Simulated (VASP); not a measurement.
Runs of VASP 6.6.1 on AlN. The structure is that of space group Fm-3m (No. 225), or close to it. The cells are those of the table. 

| task | cell | cutoff (eV) | gap on the mesh (eV) | pressure (GPa) |
| --- | --- | --- | --- | --- |
| electric field gradients | a = 2.769, b = 2.769, c = 2.741 Å, angles 60.3, 60.3, 59.3°, 2 atoms | 520 | 4.83 | 27.8 |
| electric field gradients | a = 2.783, b = 2.783, c = 2.797 Å, angles 59.8, 59.8, 60.3°, 2 atoms | 520 | (a) | 16.7 |
| single point | a = 2.770 Å, angles 61.3°, 2 atoms | 600 | (b) | (c) |
| single point | a = 2.769, b = 2.769, c = 2.741 Å, angles 60.3, 60.3, 59.3°, 2 atoms | 600 | 4.83 | 27.7 |
| single point | a = 2.783 Å, angles 60.7°, 2 atoms | 600 | 4.77 | 13.1 |
| single point | a = 2.811, b = 2.811, c = 2.825 Å, angles 59.8, 59.8, 60.3°, 2 atoms | 600 | 4.82 | 6.9 |

Alike in all rows: level LDA; potentials or basis VASP PAW LDA potentials, release 64 (Al, N); no spin polarisation; k mesh 12 × 12 × 12; smearing fermi-dirac 0.01 eV.

Task: Fill in the values left out.

Result: (a) 4.96; (b) 4.46; (c) 13.3.

Caveats: the cell stands under pressure (at least some runs); the stress differs along the axes, from 21 to 31 GPa (at least some runs).

A k mesh can miss the band edges.

Run times: 6 timed runs behind this (inputs of 2 atoms) took 35 to 45 s of wall time each (median 39 s), on one MPI rank of Intel Xeon 8259CL. Launch command: `mpirun -np 1 vasp_std > vasp.out`. The hosts were shared with other jobs, which can slow a run.
